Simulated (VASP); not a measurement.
# B9N10 in VASP: single point with r2SCAN

Aim: the single point of B9N10 with r2SCAN.

Everything below comes from runs of VASP 6.6.1. Logs are shortened: lines on timing, memory, paths and dates and some standing lists are left out, and cuts for length are marked.

## (1) The cell of the first run

The cell holds a slab with vacuum, 19 atoms: a = 7.530 Å, b = 7.530 Å, c = 11.000 Å, α = 90.00°, β = 90.00°, γ = 120.00°.

## (2) Single point, r2SCAN, collinear spin

The input, POSCAR:

```
B9N10
1.0
    7.5300000000      0.0000000000      0.0000000000
   -3.7650000000      6.5211710000      0.0000000000
    0.0000000000      0.0000000000     11.0000000000
B N
9 10
Direct
   -0.0007377482     -0.0044085640      0.0880940000
    0.0023073828      0.3285345531      0.0868002727
    0.0004069836      0.6622660255      0.0897234545
    0.3252542947     -0.0080096044      0.0816780000
    0.3347858033      0.3301384061      0.0911945455
    0.3365808172      0.6628755786      0.0919440909
    0.6690247720     -0.0024869766      0.1076765455
    0.6699749867      0.3362862283      0.0928215455
    0.6664341678      0.6636898496      0.0994676364
    0.2225331181      0.1068662361      0.0841172727
    0.2239324636      0.4404739578      0.0893959091
    0.2232028808      0.7735348452      0.0856821818
    0.5557957291      0.1096822948      0.0789937273
    0.5563090265      0.4413641354      0.0986293636
    0.5556687160      0.7726957321      0.1006061818
    0.8926964661      0.1080022284      0.0872275455
    0.8908490763      0.4409905828      0.0879657273
    0.8897092228      0.7732399595      0.0940348182
    0.6074294516      1.1203013999      0.2157656364
```

The input, INCAR.step1:

```
PREC = Accurate
ENCUT = 580
ISMEAR = 0
SIGMA = 0.05
LREAL = F
LASPH = T
NELM = 200
ISPIN = 2
MAGMOM = 0 0 0 0 0 0 0 0 0 0 0 0 0 0 0 0 0 0 0.51
NBANDS = 58
GGA = PE
ALGO = Normal
EDIFF = 1E-5
LWAVE = T
LCHARG = F
GGA_COMPAT = F
NELMDL = -8
```

The input, INCAR.step2:

```
PREC = Accurate
ENCUT = 580
EDIFF = 1E-6
ISMEAR = 0
SIGMA = 0.05
LREAL = F
LASPH = T
NELM = 200
ALGO = Normal
ISIF = 2
LWAVE = F
LCHARG = F
ISPIN = 2
MAGMOM = 0 0 0 0 0 0 0 0 0 0 0 0 0 0 0 0 0 0 0.51
LORBIT = 11
METAGGA = R2SCAN
LMIXTAU = T
NBANDS = 58
ISTART = 1
GGA_COMPAT = F
```

The input, KPOINTS:

```
Automatic mesh
0
Gamma
  2 2 1
```

Potentials or basis: VASP PAW PBE potentials, release 64 (B, N).

The run is started by

```bash
$ cat potpaw_PBE.64/B/POTCAR potpaw_PBE.64/N/POTCAR > POTCAR
$ cp INCAR.step1 INCAR
$ mpirun -np 1 vasp_std > vasp.out
$ cp INCAR.step2 INCAR
$ mpirun -np 1 vasp_std > vasp.out
```

OUTCAR:

```text
PREC = Accurate
   ENCUT = 580
   EDIFF = 1E-6
   ISMEAR = 0
   LREAL = F
   LASPH = T
   NELM = 200
   ISIF = 2
   ISPIN = 2
   LORBIT = 11
   METAGGA = R2SCAN
   ISTART = 1

 ion  position               nearest neighbor table
   1  0.999  0.996  0.088-  16 1.43  18 1.45  10 1.46
   2  0.002  0.329  0.087-  16 1.44  11 1.45  17 1.46
   3  0.000  0.662  0.090-  17 1.44  18 1.45  12 1.45
   4  0.325  0.992  0.082-  10 1.42  12 1.43  13 1.50
   5  0.335  0.330  0.091-  11 1.44  14 1.45  10 1.46
   6  0.337  0.663  0.092-  15 1.43  11 1.45  12 1.46
   7  0.669  0.998  0.108-  15 1.47  16 1.48  13 1.50  19 1.71
   8  0.670  0.336  0.093-  14 1.43  17 1.44  13 1.49
   9  0.666  0.664  0.099-  15 1.43  14 1.45  18 1.46
  10  0.223  0.107  0.084-   4 1.42   1 1.46   5 1.46
  11  0.224  0.440  0.089-   5 1.44   2 1.45   6 1.45
  12  0.223  0.774  0.086-   4 1.43   3 1.45   6 1.46
  13  0.556  0.110  0.079-   8 1.49   7 1.50   4 1.50  19 1.55
  14  0.556  0.441  0.099-   8 1.43   5 1.45   9 1.45
  15  0.556  0.773  0.101-   6 1.43   9 1.43   7 1.47
  16  0.893  0.108  0.087-   1 1.43   2 1.44   7 1.48
  17  0.891  0.441  0.088-   8 1.44   3 1.44   2 1.46
  18  0.890  0.773  0.094-   3 1.45   1 1.45   9 1.46
  19  0.607  0.120  0.216-  13 1.55   7 1.71

  LATTYP: Found a hexagonal cell.
 ALAT       =     7.5300000000
 C/A-ratio  =     1.4608233732

  Lattice vectors:

 A1 = (   7.5300000000,   0.0000000000,   0.0000000000)
 A2 = (  -3.7650000000,   6.5211710000,   0.0000000000)
 A3 = (   0.0000000000,   0.0000000000,  11.0000000000)

Analysis of symmetry for initial positions (statically):
=====================================================================
 Subroutine PRICEL returns:
 Original cell was already a primitive cell.

 Routine SETGRP: Setting up the symmetry group for a
 hexagonal supercell.

 Subroutine GETGRP returns: Found  1 space group operations
 (whereof  1 operations were pure point group operations)
 out of a pool of 24 trial point group operations.

The static configuration has the point symmetry C_1 .

Analysis of symmetry for dynamics (positions and initial velocities):
=====================================================================
 Subroutine PRICEL returns:
 Original cell was already a primitive cell.

 Routine SETGRP: Setting up the symmetry group for a
 hexagonal supercell.

 Subroutine GETGRP returns: Found  1 space group operations
 (whereof  1 operations were pure point group operations)
 out of a pool of 24 trial point group operations.

The dynamic configuration has the point symmetry C_1 .

Analysis of structural, dynamic, and magnetic symmetry:
=====================================================================
 Subroutine PRICEL returns:
 Original cell was already a primitive cell.

 Routine SETGRP: Setting up the symmetry group for a
 hexagonal supercell.

 Subroutine GETGRP returns: Found  1 space group operations
 (whereof  1 operations were pure point group operations)
 out of a pool of 24 trial point group operations.

The overall configuration has the point symmetry C_1 .

 Subroutine INISYM returns: Found  1 space group operations
 (whereof  1 operations are pure point group operations),
 and found     1 'primitive' translations

----------------------------------------------------------------------------------------

                                     Primitive cell

  volume of cell :     540.1486

  direct lattice vectors                    reciprocal lattice vectors
     7.530000000  0.000000000  0.000000000     0.132802125  0.076673346  0.000000000
    -3.765000000  6.521171000  0.000000000     0.000000000  0.153346692  0.000000000
     0.000000000  0.000000000 11.000000000     0.000000000  0.000000000  0.090909091

  length of vectors
     7.530000000  7.529999748 11.000000000     0.153346687  0.153346692  0.090909091

[... 74 lines left out ...]
  0.500000  0.500000  0.000000      1.000000
   k-points           NKPTS =      4   k-points in BZ     NKDIM =      4   number of bands    NBANDS=     58
   number of dos      NEDOS =    301   number of ions     NIONS =     19
   total plane-waves  NPLWV = 324000
   dimension x,y,z NGX =    60 NGY =   60 NGZ =   90
   dimension x,y,z NGXF=   120 NGYF=  120 NGZF=  180
   ions per type =               9  10
   NGX,Y,Z   is equivalent  to a cutoff of  13.25, 13.25, 13.60 a.u.
   NGXF,Y,Z  is equivalent  to a cutoff of  26.49, 26.49, 27.20 a.u.
 SYSTEM =  unknown system
   PREC   = accura    normal or accurate (medium, high low for compatibility)
   ISTART =      1    job   : 0-new  1-cont  2-samecut
   ICHARG =      0    charge: 1-file 2-atom 10-const
   ISPIN  =      2    spin polarized calculation?
   LNONCOLLINEAR =      F non collinear calculations
   LSORBIT =      F    spin-orbit coupling
   LASPH  =      T    aspherical Exc in radial PAW
   ENCUT  =  580.0 eV  42.63 Ry    6.53 a.u.  14.79 14.79 21.60*2*pi/ulx,y,z
   NELM   =    200;   NELMIN=  2; NELMDL=  0     # of ELM steps
   EDIFF  = 0.1E-05   stopping-criterion for ELM
   LREAL  =      F    real-space projection
   EDIFFG = 0.1E-04   stopping-criterion for IOM
   NSW    =      0    number of steps for IOM
   IBRION =     -1    ionic relax: 0-MD 1-quasi-New 2-CG
   NFREE  =      0    steps in history (QN), initial steepest desc. (CG)
   ISIF   =      2    stress and relaxation
   ISYM   =      2    0-nonsym 1-usesym 2-fastsym
   POTIM  = 0.5000    time-step for ionic-motion
   TEBEG  =    0.0;   TEEND  =   0.0 temperature during run
   PSTRESS=    0.0 pullay stress
   NELECT =      77.0000    total number of electrons
   NUPDOWN=      -1.0000    fix difference up-down
   EMIN   =  10.00;   EMAX   =-10.00  energy-range for DOS
   EFERMI =   0.00;   METHOD = LEGACY
   ISMEAR =     0;   SIGMA  =   0.05  broadening in eV -4-tet -1-fermi 0-gaus
   EFERMI_NEDOS =   21; number of points for ismear=-14 and -15
   IALGO  =     38    algorithm
   IMIX   =      4    mixing-type and parameters
     AMIX     =   0.40;   BMIX     =  1.00
     AMIX_MAG =   1.60;   BMIX_MAG =  1.00
  volume/ion in A,a.u.               =      28.43       191.85
  Fermi-wavevector in a.u.,A,eV,Ry     =   0.855199  1.616092  9.950836  0.731366
  Thomas-Fermi vector in A             =   1.971912
   LORBIT       =     11    0 simple, 1 ext, 2 COOP (PROOUT), +10 PAW based schemes
   METAGGA = R2SCAN    functional components
   LHFCALC =     F    Hartree Fock is set to
   AEXX    =    0.0000 exact exchange contribution
   IVDW    =     0    specifies the selected vdW correction
   LEPSILON=     F    determine dielectric tensor
   LRPA    =     F    only Hartree local field effects (RPA)
 spin polarized calculation
 Gauss-broadening in eV      SIGMA  =   0.05
  energy-cutoff  :      580.00
  volume of cell :      540.15
 maximum number of plane-waves:     17161
 NGX is ok and might be reduce to    60
   NGX = 29   NGY = 29   NGZ = 43

 number of electron      77.0000000 magnetization       1.0000000

 Free energy of the ion-electron system (eV)
  ---------------------------------------------------
  ext. energy  EPLUGINS =         0.00000000
  ---------------------------------------------------
  free energy    TOTEN  =      -177.48586797 eV

  energy without entropy =     -177.48586797  energy(sigma->0) =     -177.48586797

 E-fermi :  -2.6504     XC(G=0):  -3.9537

 val. band max:       -2.9581130347   @ k =   0.5000   0.5000   0.0000
 cond. band min:      -1.3345820869   @ k =   0.5000  -0.0000   0.0000
 fundamental gap:      1.6235309478
 Fermi energy:        -2.6504113317

 spin component 1

 k-point     1 :       0.0000    0.0000    0.0000
  band No.  band energies     occupation
      1     -24.2198      1.00000
      2     -21.9286      1.00000
      3     -20.5270      1.00000
      4     -20.4921      1.00000
      5     -20.3381      1.00000
      6     -20.3210      1.00000
[... 201 lines left out ...]
     49       4.3339      0.00000
     50       4.4855      0.00000
 Fermi energy:        -2.6504113317

 spin component 2

 k-point     1 :       0.0000    0.0000    0.0000
  band No.  band energies     occupation
      1     -23.8706      1.00000
      2     -21.8623      1.00000
      3     -20.5050      1.00000
      4     -20.4651      1.00000
      5     -20.3236      1.00000
      6     -20.3007      1.00000
[... 201 lines left out ...]
     49       4.3957      0.00000
     50       4.5364      0.00000
 [bands above 50 left out]

------------------------ aborting loop because EDIFF is reached ----------------------------------------

  FORCE on cell =-STRESS in cart. coord.  units (eV):
  Direction    XX          YY          ZZ          XY          YZ          ZX
  --------------------------------------------------------------------------------------
  -------------------------------------------------------------------------------------
  Total       -0.1464390     -0.9640340     -0.2863864      0.2571963     -1.1745678      0.9421977
  in kB       -0.4343641     -2.8594971     -0.8494734      0.7628903     -3.4839783      2.7947269
  external PRESSURE =      -1.3811116 kB  Pullay stress =       0.0000000 kB

 VOLUME and BASIS-vectors are now :
 -----------------------------------------------------------------------------
  energy-cutoff  :      580.00
  volume of cell :      540.15
      direct lattice vectors                 reciprocal lattice vectors
     7.530000000  0.000000000  0.000000000     0.132802125  0.076673346  0.000000000
    -3.765000000  6.521171000  0.000000000     0.000000000  0.153346692  0.000000000
     0.000000000  0.000000000 11.000000000     0.000000000  0.000000000  0.090909091

 POSITION                                       TOTAL-FORCE (eV/Angst)
 -----------------------------------------------------------------------------------
      3.77604      6.49242      0.96903        -0.014257      0.037934      0.009464
     -1.21956      2.14243      0.95480        -0.079384     -0.038423      0.049649
     -2.49037      4.31875      0.98696        -0.112248      0.016531     -0.019983
     -1.28568      6.46894      0.89846        -0.008736      0.112844      0.064760
      1.27797      2.15289      1.00314         0.059243     -0.090449     -0.042542
      0.03873      4.32272      1.01138        -0.111003     -0.067866      0.026003
[... 11 lines left out ...]
      3.78826      5.04243      1.03438        -0.019281      0.032983      0.001940
      4.12101      0.78451      2.37342         0.643784     -0.911453     -0.198618
 -----------------------------------------------------------------------------------
    total drift:                                0.000913      0.001007      0.000082

  FREE ENERGIE OF THE ION-ELECTRON SYSTEM (eV)
  ---------------------------------------------------
  free  energy   TOTEN  =      -177.4858679696 eV

  energy  without entropy=     -177.4858679696  energy(sigma->0) =     -177.48586797

 total charge

# of ion       s       p       d       tot
------------------------------------------
    1        0.743   1.405   0.000   2.148
    2        0.741   1.392   0.000   2.133
    3        0.742   1.398   0.000   2.140
    4        0.746   1.391   0.000   2.137
    5        0.740   1.390   0.000   2.130
    6        0.741   1.393   0.000   2.134
[... 11 lines left out ...]
   18        1.232   2.815   0.000   4.047
   19        1.333   2.214   0.000   3.547
--------------------------------------------------
tot         19.084  40.075   0.000  59.159

 magnetization (x)

# of ion       s       p       d       tot
------------------------------------------
    1       -0.000   0.000   0.000   0.000
    2        0.000   0.004   0.000   0.004
    3       -0.000   0.000   0.000  -0.000
    4        0.005   0.008   0.000   0.013
    5       -0.000  -0.000   0.000  -0.001
    6       -0.000   0.000   0.000   0.000
[... 11 lines left out ...]
   18        0.000   0.006   0.000   0.006
   19        0.023   0.585   0.000   0.608
--------------------------------------------------
tot          0.029   0.684   0.000   0.713
```

Wall time 57 min (1 thread of Intel Xeon 8259CL, shared host); peak memory 1.1 GiB.

What came out:

```
Free energy                                           : -177.4859 eV
Largest force                                         : 1.133 eV/Å
Band gap on the k mesh                                : 1.62 eV (least direct gap 1.65 eV)
Net moment                                            : 1.00 μB per cell
Site moments                                          : B +0.00, -0.00, +0.01, -0.02 (each value once); N +0.01, +0.00, +0.03, +0.61 (each value once) μB
Valence electrons inside the program's atomic spheres : B 2.15, 2.13, 2.14, 2.08, 2.12 (each value once); N 4.06, 4.05, 3.98, 4.07, 3.55 (each value once)
```

Forces on the atoms (eV/Å):
```
B   -0.014  0.038  0.009
B   -0.079 -0.038  0.050
B   -0.112  0.017 -0.020
B   -0.009  0.113  0.065
B    0.059 -0.090 -0.043
B   -0.111 -0.068  0.026
B    0.036  0.404  0.892
B    0.099  0.185  0.010
B    0.222  0.015 -0.118
N   -0.033  0.070 -0.019
N    0.008  0.129 -0.058
N    0.039  0.052  0.026
N   -0.444 -0.125 -0.316
N   -0.275  0.127 -0.269
N   -0.080 -0.052  0.002
N   -0.004 -0.008  0.032
N    0.072  0.109 -0.074
N   -0.019  0.033  0.002
N    0.644 -0.911 -0.199
```

Levels at points of the mesh, in eV from the valence-band top:
Spin up:
| k point | band 37 | band 38 | band 39 | band 40 | band 41 | band 42 |
| --- | --- | --- | --- | --- | --- | --- |
| (0.00, 0.00, 0.00) | -1.10 | -0.76 | -0.47 | 4.26 | 4.81 | 5.10 |
| (0.50, 0.00, 0.00) | -1.64 | -1.08 | -0.31 | 4.48 | 4.96 | 5.34 |
| (0.00, 0.50, 0.00) | -1.69 | -1.12 | -0.35 | 4.30 | 5.03 | 5.41 |
| (0.50, 0.50, 0.00) | -1.76 | -1.22 | -0.26 | 4.18 | 5.00 | 5.40 |
Spin down:
```csv
k point,band 35,band 36,band 37,band 38,band 39,band 40,band 41,band 42
"(0.00, 0.00, 0.00)",-2.14,-1.35,-0.71,-0.18,1.80,4.42,4.84,5.20
"(0.50, 0.00, 0.00)",-1.88,-1.75,-1.60,-0.03,1.62,4.68,5.08,5.35
"(0.00, 0.50, 0.00)",-1.89,-1.83,-1.62,-0.08,1.67,4.48,5.08,5.43
"(0.50, 0.50, 0.00)",-1.86,-1.77,-1.71,0.00,1.71,4.32,5.05,5.42
```

Caveat: the k points lie up to 0.48 Å⁻¹ apart; the PAW data sets were made with another functional, which shifts forces and pressure a little.
